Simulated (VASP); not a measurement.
# Ga12O19 (a cell with a defect): single point with PBE0

The system is Ga12O19 (a cell with a defect).

```xyz
31
Lattice="0.0000 9.2497 0.0000 -1.3977 0.0000 5.7086 6.2280 -1.5416 0.0067" Properties=species:S:1:pos:R:3 pbc="T T T"
Ga    3.2754    0.0542    3.7845
Ga    1.3032    1.5375    1.8987
Ga    4.6896    1.4744    1.1609
Ga   -0.2715    0.0648    4.4771
Ga    3.4231    3.1425    3.8903
Ga    1.4682    4.5598    1.9855
Ga    5.1517    4.5808    1.1740
Ga    0.0146    3.1810    4.6072
Ga    3.4213    6.1182    3.8208
Ga    1.5779    7.7891    1.4979
Ga    4.5469    7.6371    0.9231
Ga    0.2695    6.2602    4.7216
O    -0.9059    1.7538    3.9924
O     5.5947   -0.0819    1.4208
O     3.2841    1.5342    2.4093
O     1.3199    0.0830    3.3029
O     1.6198    0.2235    0.5594
O     3.0909    1.5817    5.0490
O    -0.8854    4.7364    4.3062
O     5.6527    2.8880    1.7479
O     3.4974    4.6117    2.3949
O     1.4633    3.1091    3.3614
O     1.6742    3.0866    0.7136
O     3.1068    4.6130    5.1354
O    -0.8615    7.5886    4.0983
O     5.7213    6.3099    1.4853
O     3.3093    7.7894    2.4350
O     1.5284    5.9741    3.3668
O     1.0258    6.0186    0.8246
O     3.7748    7.7645    4.8511
O     1.4892    7.3326    5.7249
```

```yaml
Program: VASP 6.6.1
Task: single point
Functional: PBE0
Potentials_or_basis: VASP PAW PBE potentials, release 64 (Ga_d, O)
Cutoff: 520 eV
k_mesh: 1 × 1 × 1
Occupations: fermi-dirac, width 0.01 eV
Spin: no spin polarisation
Dipole_correction: no
Grid_for_exact_exchange_PRECFOCK: Fast
Charge: -2
Further_INCAR_settings: LREAL = Auto; ALGO = Normal; EDIFF = 1e-06; NBANDS = 156; NELECT = 272.0
Share_of_exact_exchange: 0.25
```

```
Largest force : 0.252 eV/Å
```

Forces in eV/Å, atoms in the order of the input:
```
Ga   0.038 -0.059 -0.021
Ga   0.060 -0.108 -0.087
Ga   0.082  0.026  0.082
Ga  -0.014 -0.009  0.011
Ga  -0.028  0.034  0.067
Ga  -0.058  0.059  0.010
Ga   0.053  0.026 -0.019
Ga  -0.083 -0.052 -0.076
Ga   0.005  0.036  0.048
Ga   0.086 -0.001 -0.177
Ga   0.065 -0.034 -0.065
Ga  -0.061  0.186 -0.016
O    0.093  0.015  0.188
O   -0.077  0.144 -0.027
O    0.136 -0.043  0.001
O   -0.011  0.143 -0.017
O   -0.194 -0.090  0.046
O    0.126 -0.017  0.030
O    0.059 -0.144  0.028
O   -0.085  0.020 -0.216
O    0.004 -0.022  0.111
O   -0.090  0.074 -0.023
O   -0.158  0.052 -0.027
O    0.247 -0.048 -0.005
O    0.023  0.088  0.144
O   -0.101 -0.109 -0.146
O   -0.076  0.009 -0.089
O    0.020 -0.110  0.080
O    0.166  0.060  0.061
O   -0.186 -0.022 -0.046
O   -0.041 -0.101  0.150
```

Levels at points of the mesh, in eV from the Fermi level:
| k point | band 133 | band 134 | band 135 | band 136 | band 137 | band 138 | band 139 | band 140 |
| --- | --- | --- | --- | --- | --- | --- | --- | --- |
| (0.00, 0.00, 0.00) | -0.84 | -0.76 | -0.68 | -0.26 | 3.97 | 7.14 | 7.32 | 7.62 |

Wall time 11 min on 1 thread of Oxide Virtual Turin-like Processor (shared host), peak memory 0.4 GiB.

Caveat: the k points lie up to 1.10 Å⁻¹ apart, too coarse for converged energies, forces and pressures; the cell carries a net charge on a neutralising background, which shifts energy and pressure; the cell is charged against a uniform background, so pressure and absolute levels hang on convention; the PAW data sets were made with another functional, which shifts forces and pressure a little.
